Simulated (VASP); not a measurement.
Wanted: the native input for a VASP 6.6.1 run.

```yaml
Task: single point
Functional: PBE
Potentials_or_basis: VASP PAW PBE potentials, release 64 (H)
Cutoff: 520 eV
k_mesh: 1 × 1 × 1
Occupations: fermi-dirac, width 0.05 eV
Spin: no spin polarisation
Dipole_correction: no
Further_INCAR_settings: LREAL = Auto; ALGO = Normal; EDIFF = 1e-06; NBANDS = 30
```

The structure of H lies in POSCAR:

```
H
1.0
    7.1137870000      0.0000000000      0.0000000000
    0.0000000000      7.1137870000      0.0000000000
    0.0000000000      0.0000000000      7.1137870000
H
24
Direct
    0.5953369141      1.0370847483      0.6414305067
    0.6088177788      1.0072975196      0.5485123465
    0.8245959571      0.3174258661      0.7519764086
    0.8342954322      0.3292198656      0.6482763681
    0.1775003947      0.5037120172     -0.1073549152
    0.1023083767      0.4415229188     -0.0631028171
    0.6155371253      0.5562438122      0.8686090826
    0.6128662553      0.5372244066      0.9860711320
    0.9199460147      0.8221640597      0.8192261028
    0.9851714706      0.9012499250      0.8046628329
    0.3544385009      0.3231049791      0.4329620777
    0.4452480795      0.3530608943      0.3902562728
    0.3207714822      0.8478465830      0.0160814486
    0.3519222603      0.9134515835     -0.0615002951
    0.4683440761      0.7426564782      0.6310984571
    0.4245980376      0.7061217886      0.5450823872
    0.5765002523      1.1972385454     -0.0120189148
    0.6743524933      1.1739598051      0.0357053142
    0.0566224432      0.1638086718      0.5333165022
    0.1607863716      0.1242938536      0.5560188968
    0.8208848536      0.8652072377      0.2971131972
    0.7470985566      0.8849013894      0.2246904497
   -0.0869297886      0.5387706998      0.2846585089
   -0.0850742368      0.4393299940      0.2580903814
```

These files were run (other wordings do the same):

INCAR

```
SYSTEM = H
PREC = Accurate
ENCUT = 520
EDIFF = 1E-6
ISMEAR = -1
SIGMA = 0.05
LREAL = Auto
LASPH = .TRUE.
NELM = 100
ALGO = Normal
ISIF = 2
LWAVE = .FALSE.
LCHARG = .FALSE.
GGA = PE
NBANDS = 30
```

KPOINTS

```
Automatic mesh
0
G
  1 1 1
  0 0 0
```

Potentials or basis: VASP PAW PBE potentials, release 64 (H).

Command:

```console
$ cat potpaw_PBE.64/H/POTCAR > POTCAR
$ mpirun -np 1 vasp_gam > vasp.out
```

Results of the run:

```yaml
Pressure: 0.0 GPa
Largest_force: 2.532 eV/Å
Band_gap_on_the_k_mesh: 8.58 eV
```

Caveat: the k points lie up to 0.88 Å⁻¹ apart.

Wall time 22 s on 1 thread of Intel(R) Xeon(R) 6975P-C (Granite Rapids), on a shared host, peak memory 0.38 GiB.
